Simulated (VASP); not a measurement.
# Cu in VASP: relaxation of the atoms with PBEsol

Aim: the relaxation of the atoms of Cu with PBEsol.

Program: VASP 6.6.1. These are calculated values, not measurements. Logs are shortened: lines on timing, memory, paths and dates and some standing lists are left out, and cuts for length are marked.

**1. The cell of the first run**

The cell holds a slab with vacuum, 12 atoms: a = 5.105 Å, b = 5.105 Å, c = 15.168 Å, α = 90.00°, β = 90.00°, γ = 60.00°.

**2. Relaxation of the atoms, PBEsol**

INCAR

```
SYSTEM = Cu
  PREC = Accurate
  ENCUT = 520
  EDIFF = 1E-6
  ISMEAR = -1
  SIGMA = 0.15
  LREAL = .False.
  LASPH = .True.
  NELM = 80
  ALGO = Normal
  ISIF = 2
  LWAVE = .False.
  LCHARG = .False.
  GGA = PS
  IBRION = 2
  NSW = 45
  EDIFFG = -0.08
```

KPOINTS

```
Automatic mesh
0
Gamma
  2 2 1
  0 0 0
```

POSCAR

```
Cu
1.0
    5.1053110000      0.0000000000      0.0000000000
    2.5526550000      4.4213290000      0.0000000000
    0.0000000000      0.0000000000     15.1684690000
Cu
12
Selective dynamics
Direct
    0.1666667000      0.1666667000      0.0659262000  F F F
    0.6666667000      0.1666667000      0.0659262000  F F F
    0.1666667000      0.6666667000      0.0659262000  F F F
    0.6666667000      0.6666667000      0.0659262000  F F F
   -0.1666667000      0.3333333000      0.2033320000  T T T
    0.3333333000      0.3333333000      0.2033320000  T T T
   -0.1666667000      0.8333333000      0.2033320000  T T T
    0.3333333000      0.8333333000      0.2033320000  T T T
    0.0000000000      0.0000000000      0.3407377000  T T T
    0.5000000000      0.0000000000      0.3407377000  T T T
    0.0000000000      0.5000000000      0.3407377000  T T T
    0.5000000000      0.5000000000      0.3407377000  T T T
```

Potentials or basis: VASP PAW PBE potentials, release 64 (Cu).

Launch:

```console
$ cat potpaw_PBE.64/Cu/POTCAR > POTCAR
$ mpirun -np 1 vasp_std > vasp.out
```

OUTCAR:

```text
SYSTEM = Cu
   PREC = Accurate
   ENCUT = 520
   EDIFF = 1E-6
   ISMEAR = -1
   LREAL = .False.
   LASPH = .True.
   NELM = 80
   ISIF = 2
   GGA = PS
   IBRION = 2
   NSW = 45
   EDIFFG = -0.08

 ion  position               nearest neighbor table
   1  0.167  0.167  0.066-   3 2.55   3 2.55   2 2.55   2 2.55   4 2.55   4 2.55   6 2.55   8 2.55
                             5 2.55
   2  0.667  0.167  0.066-   4 2.55   4 2.55   1 2.55   1 2.55   3 2.55   3 2.55   5 2.55   7 2.55
                             6 2.55
   3  0.167  0.667  0.066-   1 2.55   1 2.55   4 2.55   4 2.55   2 2.55   2 2.55   8 2.55   6 2.55
                             7 2.55
   4  0.667  0.667  0.066-   2 2.55   2 2.55   3 2.55   3 2.55   1 2.55   1 2.55   7 2.55   5 2.55
                             8 2.55
   5  0.833  0.333  0.203-   9 2.55  12 2.55  11 2.55   7 2.55   7 2.55   6 2.55   6 2.55   8 2.55
                             8 2.55   2 2.55   4 2.55   1 2.55
   6  0.333  0.333  0.203-  10 2.55  11 2.55  12 2.55   8 2.55   8 2.55   5 2.55   5 2.55   7 2.55
                             7 2.55   1 2.55   3 2.55   2 2.55
   7  0.833  0.833  0.203-  11 2.55  10 2.55   9 2.55   5 2.55   5 2.55   8 2.55   8 2.55   6 2.55
                             6 2.55   4 2.55   2 2.55   3 2.55
   8  0.333  0.833  0.203-  12 2.55   9 2.55  10 2.55   6 2.55   6 2.55   7 2.55   7 2.55   5 2.55
                             5 2.55   3 2.55   1 2.55   4 2.55
   9  0.000  0.000  0.341-   5 2.55   8 2.55   7 2.55  11 2.55  11 2.55  10 2.55  10 2.55  12 2.55
[... 14 lines left out ...]
 A1 = (  -2.5526550000,  -4.4213290000,   0.0000000000)
 A2 = (   5.1053110000,   0.0000000000,   0.0000000000)
 A3 = (   0.0000000000,   0.0000000000,  15.1684690000)

Analysis of symmetry for initial positions (statically):
=====================================================================
 Subroutine PRICEL returns following result:

  LATTYP: Found a hexagonal cell.
 ALAT       =     2.5526553662
 C/A-ratio  =     5.9422314507
[... 12 lines left out ...]
 Subroutine GETGRP returns: Found 12 space group operations
 (whereof  6 operations were pure point group operations)
 out of a pool of 24 trial point group operations.

The static configuration has the point symmetry C_3v.
 The point group associated with its full space group is D_3d.

Analysis of symmetry for dynamics (positions and initial velocities):
=====================================================================
 Subroutine PRICEL returns following result:

  LATTYP: Found a hexagonal cell.
 ALAT       =     2.5526553662
 C/A-ratio  =     5.9422314507
[... 12 lines left out ...]
 Subroutine GETGRP returns: Found 12 space group operations
 (whereof  6 operations were pure point group operations)
 out of a pool of 24 trial point group operations.

The dynamic configuration has the point symmetry C_3v.
 The point group associated with its full space group is D_3d.

Analysis of constrained symmetry for selective dynamics:
[... 123 lines left out ...]
  Fermi-wavevector in a.u.,A,eV,Ry     =   1.191500  2.251608 19.315799  1.419671
  Thomas-Fermi vector in A             =   2.327560
   LORBIT       =      0    0 simple, 1 ext, 2 COOP (PROOUT), +10 PAW based schemes
   GGA     = PS    functional components
   LHFCALC =     F    Hartree Fock is set to
   AEXX    =    0.0000 exact exchange contribution
   IVDW    =     0    specifies the selected vdW correction
   LEPSILON=     F    determine dielectric tensor
   LRPA    =     F    only Hartree local field effects (RPA)
 conjugate gradient relaxation of ions
 non-spin polarized calculation
  energy-cutoff  :      520.00
  volume of cell :      342.39
 maximum number of plane-waves:      9249
 NGX is ok and might be reduce to    40

--------------------------------------- Ionic step        1  -------------------------------------------

 number of electron     131.9999996 magnetization

 Free energy of the ion-electron system (eV)
  ---------------------------------------------------
  ext. energy  EPLUGINS =         0.00000000
  ---------------------------------------------------
  free energy    TOTEN  =       -45.66996706 eV

  energy without entropy =      -44.94325990  energy(sigma->0) =      -45.30661348

------------------------ aborting loop because EDIFF is reached ----------------------------------------

  FORCE on cell =-STRESS in cart. coord.  units (eV):
  Direction    XX          YY          ZZ          XY          YZ          ZX
  --------------------------------------------------------------------------------------
  -------------------------------------------------------------------------------------
  Total       -8.7444510     -8.7444509     -5.3019784      0.0000010      0.0000000     -0.0000000
  in kB      -40.9191258    -40.9191254    -24.8102848      0.0000046      0.0000000     -0.0000000
  external PRESSURE =     -35.5495120 kB  Pullay stress =       0.0000000 kB
[... 355 lines left out ...]
--------------------------------------- Ionic step        9  -------------------------------------------

 number of electron     131.9999986 magnetization

 Free energy of the ion-electron system (eV)
  ---------------------------------------------------
  ext. energy  EPLUGINS =         0.00000000
  ---------------------------------------------------
  free energy    TOTEN  =       -45.80274924 eV

  energy without entropy =      -45.21009396  energy(sigma->0) =      -45.50642160

 E-fermi :   0.4410     XC(G=0):  -6.4024

 val. band max:        0.2950236526   @ k =   0.0000   0.0000   0.0000
 cond. band min:       0.6796264876   @ k =   0.5000  -0.0000   0.0000
 fundamental gap:      0.3846028350
 Fermi energy:         0.4409995940

 k-point     1 :       0.0000    0.0000    0.0000
  band No.  band energies     occupation
      1      -8.5405      2.00000
      2      -6.5213      2.00000
      3      -4.9722      2.00000
      4      -4.5811      2.00000
      5      -4.5811      2.00000
      6      -4.5811      2.00000
[... 70 lines left out ...]
     77       4.8332      0.00000
     78       5.7319      0.00000

 k-point     2 :       0.5000   -0.0000    0.0000
  band No.  band energies     occupation
      1      -6.6932      2.00000
      2      -6.6932      2.00000
      3      -4.9793      2.00000
      4      -4.9793      2.00000
      5      -4.3752      2.00000
      6      -4.3752      2.00000
[... 70 lines left out ...]
     77       6.9674      0.00000
     78       6.9674      0.00000
 [bands above 78 left out]

------------------------ aborting loop because EDIFF is reached ----------------------------------------

  FORCE on cell =-STRESS in cart. coord.  units (eV):
  Direction    XX          YY          ZZ          XY          YZ          ZX
  --------------------------------------------------------------------------------------
  -------------------------------------------------------------------------------------
  Total       -5.2644463     -5.2644463     -0.3364365      0.0000006     -0.0000000      0.0000000
  in kB      -24.6346559    -24.6346557     -1.5743343      0.0000028     -0.0000000      0.0000000
  external PRESSURE =     -16.9478820 kB  Pullay stress =       0.0000000 kB
[... 27 lines left out ...]
  FREE ENERGIE OF THE ION-ELECTRON SYSTEM (eV)
  ---------------------------------------------------
  free  energy   TOTEN  =       -45.8027492427 eV

  energy  without entropy=      -45.2100939571  energy(sigma->0) =      -45.50642160

 reached required accuracy - stopping structural energy minimisation
```

OSZICAR:

```text
N       E                     dE             d eps       ncg     rms          rms(c)
DAV:   1     0.120739276283E+04    0.12074E+04   -0.56836E+04   316   0.221E+03
DAV:   2     0.981050816120E+02   -0.11093E+04   -0.10800E+04   316   0.453E+02
DAV:   3    -0.507977882401E+02   -0.14890E+03   -0.13699E+03   330   0.219E+02
[... 142 lines left out ...]
DAV:   7    -0.458027688189E+02    0.15815E-03   -0.28736E-03   419   0.130E+00    0.527E-02
DAV:   8    -0.458027512072E+02    0.17612E-04   -0.50220E-04   457   0.262E-01    0.259E-02
DAV:   9    -0.458027511686E+02    0.38555E-07   -0.13438E-04   332   0.211E-01    0.180E-02
DAV:  10    -0.458027490777E+02    0.20909E-05   -0.44462E-05   324   0.161E-01    0.727E-03
DAV:  11    -0.458027492427E+02   -0.16498E-06   -0.87185E-06   338   0.655E-02
   9 F= -.45802749E+02 E0= -.45506422E+02  d E =-.730708E-01
```

CONTCAR:

```text
Cu
   1.00000000000000
     5.1053110000000004    0.0000000000000000    0.0000000000000000
     2.5526550000000001    4.4213290000000001    0.0000000000000000
     0.0000000000000000    0.0000000000000000   15.1684690000000000
  Cu
    12
Selective dynamics
Direct
     0.1666667000000004    0.1666667000000004    0.0659261999999998   F   F   F
     0.6666667000000004    0.1666667000000004    0.0659261999999998   F   F   F
     0.1666667000000004    0.6666667000000004    0.0659261999999998   F   F   F
     0.6666667000000004    0.6666667000000004    0.0659261999999998   F   F   F
     0.8333332999999996    0.3333332999999996    0.1972222649193538   T   T   T
     0.3333332999999996    0.3333332999999996    0.1972222649193538   T   T   T
     0.8333332999999996    0.8333332999999996    0.1972222649193538   T   T   T
     0.3333332999999996    0.8333332999999996    0.1972222649193538   T   T   T
     0.0000000000000000    0.0000000000000000    0.3285801693714349   T   T   T
     0.5000000000000000    0.0000000000000000    0.3285801693714349   T   T   T
     0.0000000000000000    0.5000000000000000    0.3285801693714349   T   T   T
     0.5000000000000000    0.5000000000000000    0.3285801693714349   T   T   T

  0.00000000E+00  0.00000000E+00  0.00000000E+00
  0.00000000E+00  0.00000000E+00  0.00000000E+00
  0.00000000E+00  0.00000000E+00  0.00000000E+00
  0.00000000E+00  0.00000000E+00  0.00000000E+00
  0.00000000E+00  0.00000000E+00  0.00000000E+00
  0.00000000E+00  0.00000000E+00  0.00000000E+00
  0.00000000E+00  0.00000000E+00  0.00000000E+00
  0.00000000E+00  0.00000000E+00  0.00000000E+00
  0.00000000E+00  0.00000000E+00  0.00000000E+00
  0.00000000E+00  0.00000000E+00  0.00000000E+00
  0.00000000E+00  0.00000000E+00  0.00000000E+00
  0.00000000E+00  0.00000000E+00  0.00000000E+00
```

Wall time 18 min (1 thread of Intel Xeon 8481C, shared host); peak memory 0.47 GiB.

What came out:

```yaml
Free_energy: -45.8027 eV
Energy_gained_by_relaxing: 11.1 meV/atom
Ionic_steps: 9
```

The path:
```
step  energy change (eV)  largest force on free atoms (eV/Å)  pressure (GPa)
   1              0.0000                              0.3140           -3.55
   2             -0.0178                              0.2693           -3.42
   3             -0.0532                              0.2272           -2.99
   4             -0.0222                              0.6894           -1.89
   5             -0.0597                              0.3357           -2.74
   6             -0.0766                              0.2973           -2.63
   7             -0.1153                              0.1667           -2.21
   8             -0.1240                              0.1650           -1.25
   9             -0.1328                              0.0184           -1.69
```

Final structure:
```xyz
12
Lattice="5.1053 0.0000 0.0000 2.5527 4.4213 0.0000 0.0000 0.0000 15.1685" Properties=species:S:1:pos:R:3 pbc="T T T"
Cu    1.2763    0.7369    1.0000
Cu    3.8290    0.7369    1.0000
Cu    2.5527    2.9476    1.0000
Cu    5.1053    2.9476    1.0000
Cu    5.1053    1.4738    2.9916
Cu    2.5527    1.4738    2.9916
Cu    6.3816    3.6844    2.9916
Cu    3.8290    3.6844    2.9916
Cu    0.0000    0.0000    4.9841
Cu    2.5527    0.0000    4.9841
Cu    1.2763    2.2107    4.9841
Cu    3.8290    2.2107    4.9841
```

Levels at points of the mesh, in eV from the Fermi level:
```
           k point  band 63  band 64  band 65  band 66  band 67  band 68  band 69  band 70
(0.00, 0.00, 0.00)    -1.60    -0.21    -0.21    -0.21    -0.15     0.94     0.94     0.94
(0.50, 0.00, 0.00)    -1.67    -1.67    -0.21    -0.21     0.24     0.24     0.92     0.92
```

Caveat: the k points lie up to 0.71 Å⁻¹ apart; there is no dipole correction, which matters where the two faces differ; the PAW data sets were made with another functional, which shifts forces and pressure a little.
